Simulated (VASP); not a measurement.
# NaI (Fm-3m) in VASP: a run that goes wrong, beside a sound one

A flawed run on NaI and a sound one for comparison.

Everything below comes from runs of VASP 6.6.1. Logs are shortened: lines on timing, memory, paths and dates and some standing lists are left out, and cuts for length are marked.

### Step 1. The cell of the first run

It takes space group Fm-3m (No. 225, cubic). Conventional cell: a = 6.473 Å, b = 6.473 Å, c = 6.473 Å, α = 90.00°, β = 90.00°, γ = 90.00°. Within 4.3 Å of I (site symmetry m-3m) lie 6 Na at 3.24 Å. Na (site symmetry m-3m) has 6 I at 3.24 Å within 4.3 Å.

### Step 2. A run with an altered input

INCAR

```
SYSTEM = NaI
ISMEAR   = 0              ! smearing method
SIGMA    = 0.03           ! smearing width, eV
LWAVE    = .True.         ! write WAVECAR
LCHARG   = .False.        ! write CHGCAR
NBANDS   = 19             ! bands
PREC     = Accurate       ! precision mode
LASPH    = .True.         ! aspherical terms in the spheres
LREAL    = .False.        ! projectors in reciprocal space
ALGO     = Normal         ! electronic algorithm
EDIFF    = 1E-6           ! SCF threshold, eV
NELM     = 54             ! most SCF steps
GGA_COMPAT= .False.      
ENCUT    = 300            ! plane-wave cutoff, eV
EFERMI   = MIDGAP       
GGA      = PE             ! functional
IMIX     = 1            
AMIX     = 2.5          
BMIX     = 1E-4
```

KPOINTS

```
Automatic mesh
0
Gamma
  5 5 5
  0 0 0
```

POSCAR

```
NaI
1.0
    0.0000000000      3.2364000000      3.2364000000
    3.2364000000      0.0000000000      3.2364000000
    3.2364000000      3.2364000000      0.0000000000
I Na
1 1
Direct
    0.5000000000      0.5000000000      0.5000000000
    0.0000000000      0.0000000000      0.0000000000
```

Potentials or basis: VASP PAW PBE potentials, release 64 (I, Na_pv).

Run with:

```sh
> cat potpaw_PBE.64/I/POTCAR potpaw_PBE.64/Na_pv/POTCAR > POTCAR
> mpirun -np 1 vasp_std > vasp.out
```

OUTCAR:

```text
SYSTEM = NaI
   ISMEAR = 0
   PREC = Accurate
   LASPH = .True.
   LREAL = .False.
   EDIFF = 1E-6
   NELM = 54
   ENCUT = 300
   EFERMI = MIDGAP
   GGA = PE
[... 28 lines left out ...]
   LASPH  =      T    aspherical Exc in radial PAW
   ENCUT  =  300.0 eV  22.05 Ry    4.70 a.u.   6.46  6.46  6.46*2*pi/ulx,y,z
   NELM   =     54;   NELMIN=  2; NELMDL= -5     # of ELM steps
   EDIFF  = 0.1E-05   stopping-criterion for ELM
   LREAL  =      F    real-space projection
   EDIFFG = 0.1E-04   stopping-criterion for IOM
   NSW    =      0    number of steps for IOM
   IBRION =     -1    ionic relax: 0-MD 1-quasi-New 2-CG
   NFREE  =      0    steps in history (QN), initial steepest desc. (CG)
   ISIF   =      2    stress and relaxation
[... 33 lines left out ...]
  volume of cell :       67.80
 maximum number of plane-waves:       821
 NGX is ok and might be reduce to    28

 number of electron      14.0000060 magnetization

 Free energy of the ion-electron system (eV)
  ---------------------------------------------------
  ext. energy  EPLUGINS =         0.00000000
  ---------------------------------------------------
  free energy    TOTEN  =    -18925.85590869 eV

  energy without entropy =   -18925.85291399  energy(sigma->0) =   -18925.85441134
```

On the terminal:

```text
POSCAR found type information on POSCAR I Na
 POSCAR found :  2 types and       2 ions
[... 24 lines left out ...]

1
```

It took 5.8 s on 1 thread of Intel Xeon Platinum 8259CL at 2.50GHz (Skylake/Cascade Lake), shared host.

The program failed during the run. What is wrong with the input: mixing far too strong (IMIX = 1; AMIX = 2.5; BMIX = 0.0001).

### Step 3. Band structure, TB-mBJ

POSCAR is that of step 2.

INCAR.step1

```
SYSTEM = NaI
ISMEAR   = 0              ! smearing method
SIGMA    = 0.03           ! smearing width, eV
LWAVE    = .True.         ! write WAVECAR
LCHARG   = .False.        ! write CHGCAR
NBANDS   = 29             ! bands
PREC     = Accurate       ! precision mode
LASPH    = .True.         ! aspherical terms in the spheres
LREAL    = .False.        ! projectors in reciprocal space
ALGO     = Normal         ! electronic algorithm
EDIFF    = 1E-7           ! SCF threshold, eV
NELM     = 120            ! most SCF steps
GGA_COMPAT= .False.      
ENCUT    = 520            ! plane-wave cutoff, eV
EFERMI   = MIDGAP       
GGA      = PE             ! functional
```

INCAR.step2

```
SYSTEM = NaI
METAGGA  = MBJ            ! meta-GGA
ISMEAR   = 0              ! smearing method
SIGMA    = 0.03           ! smearing width, eV
LWAVE    = .False.        ! write WAVECAR
LCHARG   = .False.        ! write CHGCAR
NBANDS   = 29             ! bands
PREC     = Accurate       ! precision mode
LASPH    = .True.         ! aspherical terms in the spheres
LREAL    = .False.        ! projectors in reciprocal space
ALGO     = Normal         ! electronic algorithm
EDIFF    = 1E-7           ! SCF threshold, eV
NELM     = 120            ! most SCF steps
GGA_COMPAT= .False.      
ENCUT    = 520            ! plane-wave cutoff, eV
EFERMI   = MIDGAP       
LMIXTAU  = .True.       
ISTART   = 1
```

KPOINTS

```
Automatic mesh
0
Gamma
  9 9 9
  0 0 0
```

KPOINTS_OPT

```
path GXWKGLUWLK,UX
32
line-mode
reciprocal
 0.0000000000  0.0000000000  0.0000000000  G
 0.5000000000  0.0000000000  0.5000000000  X

 0.5000000000  0.0000000000  0.5000000000  X
 0.5000000000  0.2500000000  0.7500000000  W

 0.5000000000  0.2500000000  0.7500000000  W
 0.3750000000  0.3750000000  0.7500000000  K

 0.3750000000  0.3750000000  0.7500000000  K
 0.0000000000  0.0000000000  0.0000000000  G

 0.0000000000  0.0000000000  0.0000000000  G
 0.5000000000  0.5000000000  0.5000000000  L

 0.5000000000  0.5000000000  0.5000000000  L
 0.6250000000  0.2500000000  0.6250000000  U

 0.6250000000  0.2500000000  0.6250000000  U
 0.5000000000  0.2500000000  0.7500000000  W

 0.5000000000  0.2500000000  0.7500000000  W
 0.5000000000  0.5000000000  0.5000000000  L

 0.5000000000  0.5000000000  0.5000000000  L
 0.3750000000  0.3750000000  0.7500000000  K

 0.6250000000  0.2500000000  0.6250000000  U
 0.5000000000  0.0000000000  0.5000000000  X
```

Potentials or basis: VASP PAW PBE potentials, release 64 (I, Na_pv).

Run with:

```sh
> cat potpaw_PBE.64/I/POTCAR potpaw_PBE.64/Na_pv/POTCAR > POTCAR
> cp INCAR.step1 INCAR
> mpirun -np 1 vasp_std > vasp.out
> cp INCAR.step2 INCAR
> mpirun -np 1 vasp_std > vasp.out
```

It took 11 min on 1 thread of Intel Xeon Platinum 8259CL at 2.50GHz (Skylake/Cascade Lake), shared host; peak memory 0.26 GiB.

The run converged. Its results:

```yaml
Band_gap_on_the_k_mesh: 5.51 eV
Band_gap_along_the_path: 5.51 eV
```

Levels at the corners of the path, in eV from the valence-band top:
```
point  band 3  band 4  band 5  band 6  band 7  band 8  band 9  band 10  band 11  band 12
    Γ  -22.91  -10.75    0.00    0.00    0.00    5.51    8.72     8.72     8.72    10.27
    X  -22.91  -10.40   -1.59   -0.63   -0.63    6.17    6.62    11.37    11.90    13.09
    X  -22.91  -10.40   -1.59   -0.63   -0.63    6.17    6.62    11.37    11.90    13.09
    W  -22.91  -10.39   -1.16   -1.16   -0.74    7.34    8.46     8.46     9.25    13.29
    W  -22.91  -10.39   -1.16   -1.16   -0.74    7.34    8.46     8.46     9.25    13.29
    K  -22.91  -10.40   -1.36   -1.08   -0.51    6.70    7.80     9.78    10.27    11.60
    K  -22.91  -10.40   -1.36   -1.08   -0.51    6.70    7.80     9.78    10.27    11.60
    Γ  -22.91  -10.75    0.00    0.00    0.00    5.51    8.72     8.72     8.72    10.27
    Γ  -22.91  -10.75    0.00    0.00    0.00    5.51    8.72     8.72     8.72    10.27
    L  -22.91  -10.47   -1.77   -0.25   -0.25    6.44    8.49     8.49    10.68    11.99
    L  -22.91  -10.47   -1.77   -0.25   -0.25    6.44    8.49     8.49    10.68    11.99
    U  -22.91  -10.40   -1.36   -1.08   -0.51    6.70    7.80     9.78    10.27    11.60
    U  -22.91  -10.40   -1.36   -1.08   -0.51    6.70    7.80     9.78    10.27    11.60
    W  -22.91  -10.39   -1.16   -1.16   -0.74    7.34    8.46     8.46     9.25    13.29
    W  -22.91  -10.39   -1.16   -1.16   -0.74    7.34    8.46     8.46     9.25    13.29
    L  -22.91  -10.47   -1.77   -0.25   -0.25    6.44    8.49     8.49    10.68    11.99
    L  -22.91  -10.47   -1.77   -0.25   -0.25    6.44    8.49     8.49    10.68    11.99
    K  -22.91  -10.40   -1.36   -1.08   -0.51    6.70    7.80     9.78    10.27    11.60
    U  -22.91  -10.40   -1.36   -1.08   -0.51    6.70    7.80     9.78    10.27    11.60
    X  -22.91  -10.40   -1.59   -0.63   -0.63    6.17    6.62    11.37    11.90    13.09
```

Caveat: spin-orbit coupling is left out, which moves the levels of the heavy elements.
